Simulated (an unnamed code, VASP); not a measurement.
Zr2Pd2Se in VASP and in the unnamed code

```
Zr Pd Se
1.0
     3.42784    0.00000    0.00000
     0.00000    3.98416    0.00000
     0.00000    0.00000    7.81024
Zr Pd Se
2 2 1
Cartesian
  0.0000 1.9921 0.0000
  0.0000 0.0000 0.0000
  0.0000 0.0000 2.0065
  0.0000 0.0000 5.8037
  1.7139 0.0000 3.9051
```

Alike in both runs: task relaxation of cell and atoms; functional PBE; k mesh 6 × 4 × 2; occupations gaussian, width 0.1 eV; no spin polarisation.

|  | VASP | unnamed code |
| --- | --- | --- |
| version | VASP 6.6.1 | unnamed code |
| potentials or method | VASP PAW PBE potentials, release 64 (Zr_sv, Pd, Se), cutoff 600 eV | scalar-relativistic, plane waves, PAW |
| valence electrons in the cell | 50 | 76 |

VASP gave:

| Item | Value |
| --- | --- |
| gap on the k mesh at the Fermi level, each at its own relaxed structure (eV) | none |
| relaxed volume (Å³/atom) | 29.61 |
| relaxed length of the cell vector where the two differ most in proportion (Å) | 5.534 |

What did the unnamed code give for the same quantities?

gap on the k mesh at the Fermi level, each at its own relaxed structure (eV): none; relaxed volume (Å³/atom): 29.72; relaxed length of the cell vector where the two differ most in proportion (Å): 5.553.

A gap of «none» marks a metal or a gap that the smearing closes. VASP's potentials hold 50 valence electrons a cell and the unnamed code's 76, so a difference there can come from the potentials and not from the codes.

The k mesh is coarse, so the values compare programs but aren't converged. Noted on VASP's run: the volume moved by over 15 %.

How long it took:

- unnamed code: 6.2 min of wall time on 1 thread of an Intel Xeon at 2.5 GHz (Skylake/Cascade Lake), started by `dft run input.yaml --threads 1 --pin off --max-ram 2560MiB --backend cpu --events-out ev --progress --plain --runs-dir out`.

Each time is that of a single run on a host shared with other jobs, which can slow it. The unnamed code's time covers its whole relaxation, of 16 steps. The unnamed code was a development build. These times show the scale of the cost.
